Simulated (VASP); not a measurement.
# Si (a cell with a defect) in VASP: notebook

Si (a cell with a defect) is run at these levels: PBE; tasks: single point.

Program: VASP 6.6.1. These are calculated values, not measurements. Logs are shortened: lines on timing, memory, paths and dates and some standing lists are left out, and cuts for length are marked.

### 1 The cell of the first run

The cell holds a defect, 17 atoms: a = 7.679 Å, b = 7.679 Å, c = 7.679 Å, α = 60.00°, β = 60.00°, γ = 60.00°.

### 2 Single point, PBE

INCAR

```
SYSTEM = Si
PREC = Accurate
ENCUT = 400
EDIFF = 1E-6
ISMEAR = -1
SIGMA = 0.02
LREAL = .FALSE.
LASPH = .TRUE.
NELM = 120
ALGO = Normal
ISIF = 2
LWAVE = .FALSE.
LCHARG = .TRUE.
GGA = PE
LELF = .TRUE.
LVHAR = .TRUE.
NBANDS = 48
GGA_COMPAT = .FALSE.
```

KPOINTS

```
regular mesh
0
G
  2 2 2
  0 0 0
```

POSCAR

```
Si
1.0
    0.0000000000      5.4300000000      5.4300000000
    5.4300000000      0.0000000000      5.4300000000
    5.4300000000      5.4300000000      0.0000000000
Si
17
Direct
   -0.0250639042     -0.0252206262      0.0705392265
    0.1309691529      0.1308124309      0.1254070902
    0.0159702578      0.0158065378      0.4990124309
    0.1023174954      0.1021635359      0.6879333333
    0.0079111418      0.5018074586     -0.0156886740
    0.1312361878      0.6077925414      0.1259450276
    0.0162227440      0.4640255064      0.4995133517
    0.1390656538      0.6217157459      0.6126214549
    0.5019641805      0.0077616022     -0.0156938306
    0.6079510129      0.1310852670      0.1259392265
    0.4641757827      0.0160783610      0.4995063536
    0.6218742173      0.1389143646      0.6126163904
    0.5021653775      0.5020143646     -0.0154309392
    0.6364939227      0.6363445672      0.0872213628
    0.5118322284      0.5116830571      0.4608042357
    0.6222635359      0.6221215470      0.6128766114
    0.8319296501      0.8317797422      0.5001782689
```

Potentials or basis: VASP PAW PBE potentials, release 64 (Si).

Started as:

```sh
cat potpaw_PBE.64/Si/POTCAR > POTCAR
mpirun -np 1 vasp_std > vasp.out
```

OUTCAR:

```text
SYSTEM = Si
   PREC = Accurate
   ENCUT = 400
   EDIFF = 1E-6
   ISMEAR = -1
   LREAL = .FALSE.
   LASPH = .TRUE.
   NELM = 120
   ISIF = 2
   GGA = PE

 ion  position               nearest neighbor table
   1  0.975  0.975  0.071-  10 2.34   6 2.34   2 2.34   4 2.40  17 2.69
   2  0.131  0.131  0.125-   5 2.33   9 2.33   1 2.34   3 2.35
   3  0.016  0.016  0.499-   4 2.31   2 2.35  17 2.44   8 2.48  12 2.48
   4  0.102  0.102  0.688-   3 2.31  11 2.31   7 2.31   1 2.40
   5  0.008  0.502  0.984-   6 2.33   2 2.33   8 2.33  14 2.33
   6  0.131  0.608  0.126-  13 2.33   5 2.33   1 2.34   7 2.35
   7  0.016  0.464  0.500-   4 2.31   6 2.35  17 2.45   8 2.47  16 2.48
   8  0.139  0.622  0.613-   5 2.33  15 2.34  17 2.40   7 2.47   3 2.48
   9  0.502  0.008  0.984-  10 2.33   2 2.33  12 2.33  14 2.33
  10  0.608  0.131  0.126-  13 2.33   9 2.33   1 2.34  11 2.35
  11  0.464  0.016  0.500-   4 2.31  10 2.35  17 2.45  12 2.47  16 2.48
  12  0.622  0.139  0.613-   9 2.33  15 2.34  17 2.40  11 2.47   3 2.48
  13  0.502  0.502  0.985-  10 2.33   6 2.33  16 2.33  14 2.33
  14  0.636  0.636  0.087-  13 2.33   9 2.33   5 2.33  15 2.34
  15  0.512  0.512  0.461-  14 2.34   8 2.34  12 2.34  16 2.35
  16  0.622  0.622  0.613-  13 2.33  15 2.35  17 2.40  11 2.48   7 2.48
  17  0.832  0.832  0.500-  16 2.40  12 2.40   8 2.40   3 2.44   7 2.45  11 2.45   1 2.69

  LATTYP: Found a face centered cubic cell.
 ALAT       =    10.8600000000

  Lattice vectors:

 A1 = (   0.0000000000,   5.4300000000,   5.4300000000)
 A2 = (   5.4300000000,   0.0000000000,   5.4300000000)
 A3 = (   5.4300000000,   5.4300000000,   0.0000000000)

Analysis of symmetry for initial positions (statically):
=====================================================================
 Subroutine PRICEL returns:
 Original cell was already a primitive cell.

 Routine SETGRP: Setting up the symmetry group for a
 face centered cubic supercell.

 Subroutine GETGRP returns: Found  1 space group operations
 (whereof  1 operations were pure point group operations)
 out of a pool of 48 trial point group operations.

The static configuration has the point symmetry C_1 .

Analysis of symmetry for dynamics (positions and initial velocities):
=====================================================================
 Subroutine PRICEL returns:
 Original cell was already a primitive cell.

 Routine SETGRP: Setting up the symmetry group for a
 face centered cubic supercell.

 Subroutine GETGRP returns: Found  1 space group operations
 (whereof  1 operations were pure point group operations)
 out of a pool of 48 trial point group operations.

The dynamic configuration has the point symmetry C_1 .

 Subroutine INISYM returns: Found  1 space group operations
 (whereof  1 operations are pure point group operations),
 and found     1 'primitive' translations

----------------------------------------------------------------------------------------

                                     Primitive cell

  volume of cell :     320.2060

  direct lattice vectors                    reciprocal lattice vectors
     0.000000000  5.430000000  5.430000000    -0.092081031  0.092081031  0.092081031
     5.430000000  0.000000000  5.430000000     0.092081031 -0.092081031  0.092081031
     5.430000000  5.430000000  0.000000000     0.092081031  0.092081031 -0.092081031

  length of vectors
     7.679179644  7.679179644  7.679179644     0.159489025  0.159489025  0.159489025

  position of ions in fractional coordinates (direct lattice)
     0.974936096  0.974779374  0.070539227
     0.130969153  0.130812431  0.125407090
     0.015970258  0.015806538  0.499012431
     0.102317495  0.102163536  0.687933333
     0.007911142  0.501807459  0.984311326
     0.131236188  0.607792541  0.125945028
[... 9 lines left out ...]
     0.622263536  0.622121547  0.612876611
     0.831929650  0.831779742  0.500178269

  ion indices of the primitive-cell ions
   primitive index   ion index
                 1           1
                 2           2
                 3           3
                 4           4
                 5           5
                 6           6
[... 9 lines left out ...]
                16          16
                17          17

----------------------------------------------------------------------------------------

 KPOINTS: regular mesh

Automatic generation of k-mesh.
 Grid dimensions read from file:
 generate k-points for:    2    2    2

 Generating k-lattice:

  Cartesian coordinates                     Fractional coordinates (reciprocal lattice)
    -0.046040516  0.046040516  0.046040516     0.500000000  0.000000000  0.000000000
     0.046040516 -0.046040516  0.046040516     0.000000000  0.500000000  0.000000000
     0.046040516  0.046040516 -0.046040516     0.000000000  0.000000000  0.500000000

  Length of vectors
     0.079744512  0.079744512  0.079744512

  Shift w.r.t. Gamma in fractional coordinates (k-lattice)
     0.000000000  0.000000000  0.000000000

 Subroutine IBZKPT returns following result:
 ===========================================

 Found      8 irreducible k-points:

 Following reciprocal coordinates:
            Coordinates               Weight
  0.000000  0.000000  0.000000      1.000000
  0.500000  0.000000  0.000000      1.000000
  0.000000  0.500000  0.000000      1.000000
  0.000000  0.000000  0.500000      1.000000
  0.500000  0.500000  0.500000      1.000000
  0.500000  0.500000  0.000000      1.000000
  0.000000  0.500000  0.500000      1.000000
  0.500000  0.000000  0.500000      1.000000
   k-points           NKPTS =      8   k-points in BZ     NKDIM =      8   number of bands    NBANDS=     48
   number of dos      NEDOS =    301   number of ions     NIONS =     17
   total plane-waves  NPLWV = 125000
   dimension x,y,z NGX =    50 NGY =   50 NGZ =   50
   dimension x,y,z NGXF=   100 NGYF=  100 NGZF=  100
   ions per type =              17
   NGX,Y,Z   is equivalent  to a cutoff of  10.82, 10.82, 10.82 a.u.
   NGXF,Y,Z  is equivalent  to a cutoff of  21.65, 21.65, 21.65 a.u.
 SYSTEM =  Si
   PREC   = accura    normal or accurate (medium, high low for compatibility)
   ISTART =      0    job   : 0-new  1-cont  2-samecut
   ICHARG =      2    charge: 1-file 2-atom 10-const
   ISPIN  =      1    spin polarized calculation?
   LNONCOLLINEAR =      F non collinear calculations
   LSORBIT =      F    spin-orbit coupling
   LASPH  =      T    aspherical Exc in radial PAW
   ENCUT  =  400.0 eV  29.40 Ry    5.42 a.u.  12.52 12.52 12.52*2*pi/ulx,y,z
   NELM   =    120;   NELMIN=  2; NELMDL= -5     # of ELM steps
   EDIFF  = 0.1E-05   stopping-criterion for ELM
   LREAL  =      F    real-space projection
   EDIFFG = 0.1E-04   stopping-criterion for IOM
   NSW    =      0    number of steps for IOM
   IBRION =     -1    ionic relax: 0-MD 1-quasi-New 2-CG
   NFREE  =      0    steps in history (QN), initial steepest desc. (CG)
   ISIF   =      2    stress and relaxation
   ISYM   =      2    0-nonsym 1-usesym 2-fastsym
   POTIM  = 0.5000    time-step for ionic-motion
   TEBEG  =    0.0;   TEEND  =   0.0 temperature during run
   PSTRESS=    0.0 pullay stress
   NELECT =      68.0000    total number of electrons
   NUPDOWN=      -1.0000    fix difference up-down
   EMIN   =  10.00;   EMAX   =-10.00  energy-range for DOS
   EFERMI =   0.00;   METHOD = LEGACY
   ISMEAR =    -1;   SIGMA  =   0.02  broadening in eV -4-tet -1-fermi 0-gaus
   EFERMI_NEDOS =   21; number of points for ismear=-14 and -15
   IALGO  =     38    algorithm
   IMIX   =      4    mixing-type and parameters
     AMIX     =   0.40;   BMIX     =  1.00
     AMIX_MAG =   1.60;   BMIX_MAG =  1.00
  volume/ion in A,a.u.               =      18.84       127.11
  Fermi-wavevector in a.u.,A,eV,Ry     =   0.976715  1.845724 12.979587  0.953973
  Thomas-Fermi vector in A             =   2.107356
   LORBIT       =      0    0 simple, 1 ext, 2 COOP (PROOUT), +10 PAW based schemes
   GGA     = PE    functional components
   LHFCALC =     F    Hartree Fock is set to
   AEXX    =    0.0000 exact exchange contribution
   IVDW    =     0    specifies the selected vdW correction
   LEPSILON=     F    determine dielectric tensor
   LRPA    =     F    only Hartree local field effects (RPA)
 non-spin polarized calculation
  energy-cutoff  :      400.00
  volume of cell :      320.21
 maximum number of plane-waves:      5817
   NGX = 25   NGY = 25   NGZ = 25

 number of electron      68.0000001 magnetization

 Free energy of the ion-electron system (eV)
  ---------------------------------------------------
  ext. energy  EPLUGINS =         0.00000000
  ---------------------------------------------------
  free energy    TOTEN  =       -87.69885683 eV

  energy without entropy =      -87.68204185  energy(sigma->0) =      -87.69044934

 E-fermi :   6.7423     XC(G=0):  -9.6941

 val. band max:        6.7394009656   @ k =   0.0000   0.0000   0.0000
 cond. band min:       6.9865544581   @ k =   0.5000   0.5000   0.5000
 fundamental gap:      0.2471534925
 Fermi energy:         6.7422814954

 k-point     1 :       0.0000    0.0000    0.0000
  band No.  band energies     occupation
      1      -6.2298      2.00000
      2      -3.8717      2.00000
      3      -3.6124      2.00000
      4      -3.6112      2.00000
      5      -3.3870      2.00000
      6      -2.6531      2.00000
[... 38 lines left out ...]
     45       8.5284      0.00000
     46       8.8745      0.00000

 k-point     2 :       0.5000    0.0000    0.0000
  band No.  band energies     occupation
      1      -5.7632      2.00000
      2      -4.9929      2.00000
      3      -3.6022      2.00000
      4      -3.4109      2.00000
      5      -3.1925      2.00000
      6      -3.0060      2.00000
[... 286 lines left out ...]
 k-point     8 :       0.5000    0.0000    0.5000
  band No.  band energies     occupation
      1      -5.6340      2.00000
      2      -4.7026      2.00000
      3      -4.0562      2.00000
      4      -3.8613      2.00000
      5      -3.7937      2.00000
      6      -3.6193      2.00000
[... 38 lines left out ...]
     45      10.2838      0.00000
     46      10.4319      0.00000
 [bands above 46 left out]

------------------------ aborting loop because EDIFF is reached ----------------------------------------

  FORCE on cell =-STRESS in cart. coord.  units (eV):
  Direction    XX          YY          ZZ          XY          YZ          ZX
  --------------------------------------------------------------------------------------
  -------------------------------------------------------------------------------------
  Total        8.9290153      8.9292894      8.9351991     -0.9210541      0.9380019      0.9375867
  in kB       44.6770682     44.6784395     44.7080092     -4.6085708      4.6933701      4.6912929
  external PRESSURE =      44.6878390 kB  Pullay stress =       0.0000000 kB

 VOLUME and BASIS-vectors are now :
 -----------------------------------------------------------------------------
  energy-cutoff  :      400.00
  volume of cell :      320.21
      direct lattice vectors                 reciprocal lattice vectors
     0.000000000  5.430000000  5.430000000    -0.092081031  0.092081031  0.092081031
     5.430000000  0.000000000  5.430000000     0.092081031 -0.092081031  0.092081031
     5.430000000  5.430000000  0.000000000     0.092081031  0.092081031 -0.092081031

 POSITION                                       TOTAL-FORCE (eV/Angst)
 -----------------------------------------------------------------------------------
      5.67608      5.67693     10.58695         0.014594      0.014617     -0.007212
      1.39127      1.39212      1.42147         0.004156      0.004139     -0.000107
      2.79547      2.79636      0.17255         0.019686      0.019704      0.024056
      4.29023      4.29106      1.11033         0.006048      0.005996      0.001044
      8.06963      5.38777      2.76777         0.004622     -0.004574     -0.006388
      3.98419      1.39649      4.01293        -0.000630     -0.000805     -0.002146
[... 9 lines left out ...]
      6.70604      6.70681      6.75701         0.000408      0.000462      0.011434
      7.23253      7.23335      9.03394        -0.044900     -0.044923      0.035071
 -----------------------------------------------------------------------------------
    total drift:                               -0.000049     -0.000058     -0.000000

  FREE ENERGIE OF THE ION-ELECTRON SYSTEM (eV)
  ---------------------------------------------------
  free  energy   TOTEN  =       -87.6988568291 eV

  energy  without entropy=      -87.6820418452  energy(sigma->0) =      -87.69044934
```

Run time: 2.2 min. Hardware: 1 thread of Intel Xeon (Emerald Rapids), shared host; peak memory 0.34 GiB.

What came out:

| Quantity | Value |
| --- | --- |
| Free energy | -87.6989 eV |
| Pressure | 4.5 GPa |
| Largest force | 0.073 eV/Å |
| Band gap on the k mesh | zero (filled and empty bands touch) |

Forces in eV/Å, atoms in the order of the input:
```
Si   0.015  0.015 -0.007
Si   0.004  0.004  0.000
Si   0.020  0.020  0.024
Si   0.006  0.006  0.001
Si   0.005 -0.005 -0.006
Si  -0.001 -0.001 -0.002
Si  -0.022  0.019 -0.017
Si   0.009 -0.019 -0.004
Si  -0.005  0.005 -0.006
Si  -0.001 -0.001 -0.002
Si   0.019 -0.022 -0.017
Si  -0.019  0.009 -0.004
Si   0.000  0.000  0.000
Si   0.000  0.000  0.000
Si   0.015  0.015 -0.004
Si   0.000  0.000  0.011
Si  -0.045 -0.045  0.035
```

Levels at points of the mesh, in eV from the Fermi level:
| k point | band 30 | band 31 | band 32 | band 33 | band 34 | band 35 | band 36 | band 37 | band 38 | band 39 |
| --- | --- | --- | --- | --- | --- | --- | --- | --- | --- | --- |
| (0.00, 0.00, 0.00) | -1.44 | -1.15 | -0.67 | -0.67 | -0.46 | -0.01 | 0.00 | 0.31 | 0.31 | 0.83 |
| (0.50, 0.00, 0.00) | -1.43 | -1.35 | -1.32 | -0.84 | -0.16 | 0.25 | 0.71 | 0.97 | 1.11 | 1.37 |
| (0.00, 0.50, 0.00) | -1.43 | -1.35 | -1.32 | -0.84 | -0.16 | 0.25 | 0.71 | 0.97 | 1.11 | 1.37 |
| (0.00, 0.00, 0.50) | -1.36 | -1.36 | -1.26 | -1.26 | -0.17 | 0.43 | 0.43 | 1.25 | 1.25 | 1.26 |
| (0.50, 0.50, 0.50) | -1.43 | -1.35 | -1.33 | -0.83 | -0.16 | 0.24 | 0.72 | 0.97 | 1.11 | 1.37 |
| (0.50, 0.50, 0.00) | -1.88 | -1.86 | -1.68 | -0.67 | -0.01 | 0.45 | 1.38 | 1.52 | 1.62 | 1.97 |
| (0.00, 0.50, 0.50) | -1.89 | -1.86 | -1.68 | -0.66 | -0.01 | 0.45 | 1.38 | 1.52 | 1.62 | 1.97 |
| (0.50, 0.00, 0.50) | -1.89 | -1.86 | -1.68 | -0.66 | -0.01 | 0.45 | 1.38 | 1.52 | 1.62 | 1.97 |

Caveat: the k points lie up to 0.50 Å⁻¹ apart.

### 3 Single point, PBE

INCAR

```
SYSTEM = Si
PREC = Accurate ; ENCUT = 400
EDIFF = 1E-6 ; ISMEAR = -1
SIGMA = 0.02 ; LREAL = .False.
LASPH = .True. ; NELM = 120
ALGO = Normal ; ISIF = 2
LWAVE = .False. ; LCHARG = .False.
GGA = PE ; NBANDS = 48
GGA_COMPAT = .False.
```

KPOINTS

```
regular mesh
0
Gamma
  2 2 2
  0 0 0
```

POSCAR

```
Si
1.0
    0.0000000000      5.4300000000      5.4300000000
    5.4300000000      0.0000000000      5.4300000000
    5.4300000000      5.4300000000      0.0000000000
Si
17
Direct
    0.0181927256      0.0180811234     -0.0399063536
    0.1310653775      0.1308795580      0.1084825046
   -0.0254725599     -0.0257302026      0.4758163904
    0.1020452118      0.1021442910      0.6015229282
    0.0037376611      0.5020282689      0.0036523941
    0.1336453039      0.6238206262      0.1240773481
    0.0177985267      0.4607335175      0.5181427256
    0.1315522099      0.6071056169      0.6324446593
    0.5022017495      0.0035962247      0.0035518416
    0.6238092081      0.1336255985      0.1239998158
    0.4606337017      0.0177659300      0.5182208103
    0.6073323204      0.1312888582      0.6323665746
    0.5084467772      0.5083965009      0.0085567219
    0.6323666667      0.6322488029      0.1329335175
    0.5028212707      0.5025479742      0.5043906998
    0.6242463168      0.6241802026      0.6336223757
    0.8372736648      0.8375116022      0.3361114180
```

Potentials or basis: VASP PAW PBE potentials, release 64 (Si).

Started as:

```sh
cat potpaw_PBE.64/Si/POTCAR > POTCAR
mpirun -np 1 vasp_std > vasp.out
```

Run time: 2.1 min. Hardware: 1 thread of Intel Xeon (Emerald Rapids), shared host; peak memory 0.34 GiB.

The run converged. Its results:

```
Free energy            : -87.7072 eV
Pressure               : 4.4 GPa
Largest force          : 0.030 eV/Å
Band gap on the k mesh : zero (bands 34 and 35 overlap by 0.08 eV)
```

Forces on the atoms (eV/Å):
```
Si  -0.014 -0.014 -0.011
Si   0.008  0.007  0.004
Si  -0.005 -0.008  0.007
Si   0.015  0.016  0.014
Si  -0.005 -0.012  0.003
Si   0.001  0.020  0.014
Si  -0.006 -0.002 -0.005
Si  -0.008 -0.014 -0.001
Si  -0.011 -0.005  0.001
Si   0.021  0.002  0.016
Si  -0.003 -0.007 -0.007
Si  -0.011 -0.007  0.002
Si  -0.017 -0.018 -0.015
Si   0.019  0.021  0.012
Si  -0.001 -0.004 -0.007
Si   0.009  0.010 -0.005
Si   0.009  0.015 -0.021
```

Stress tensor (GPa, compression positive):
```
 4.36 -0.48 -0.46
-0.48  4.37 -0.46
-0.46 -0.46  4.35
```

Levels at points of the mesh, in eV from the Fermi level:
| k point | band 30 | band 31 | band 32 | band 33 | band 34 | band 35 | band 36 | band 37 | band 38 | band 39 |
| --- | --- | --- | --- | --- | --- | --- | --- | --- | --- | --- |
| (0.00, 0.00, 0.00) | -1.47 | -1.14 | -0.72 | -0.72 | -0.51 | -0.07 | -0.06 | 0.25 | 0.25 | 0.77 |
| (0.50, 0.00, 0.00) | -1.47 | -1.39 | -1.37 | -0.89 | -0.17 | 0.18 | 0.69 | 0.91 | 1.04 | 1.32 |
| (0.00, 0.50, 0.00) | -1.47 | -1.39 | -1.37 | -0.89 | -0.17 | 0.19 | 0.69 | 0.91 | 1.04 | 1.32 |
| (0.00, 0.00, 0.50) | -1.47 | -1.39 | -1.37 | -0.88 | -0.17 | 0.18 | 0.70 | 0.91 | 1.04 | 1.32 |
| (0.50, 0.50, 0.50) | -1.38 | -1.38 | -1.32 | -1.32 | -0.28 | 0.37 | 0.37 | 1.18 | 1.18 | 1.21 |
| (0.50, 0.50, 0.00) | -1.96 | -1.90 | -1.72 | -0.79 | 0.01 | 0.38 | 1.28 | 1.45 | 1.56 | 1.91 |
| (0.00, 0.50, 0.50) | -1.96 | -1.90 | -1.73 | -0.80 | 0.01 | 0.38 | 1.28 | 1.45 | 1.56 | 1.91 |
| (0.50, 0.00, 0.50) | -1.96 | -1.90 | -1.73 | -0.80 | 0.01 | 0.38 | 1.28 | 1.45 | 1.56 | 1.91 |

Caveat: the k points lie up to 0.50 Å⁻¹ apart.

(Part 1 of 2 ends here.)

The gap in the log of VASP goes by the Fermi energy; the results here count the filled bands.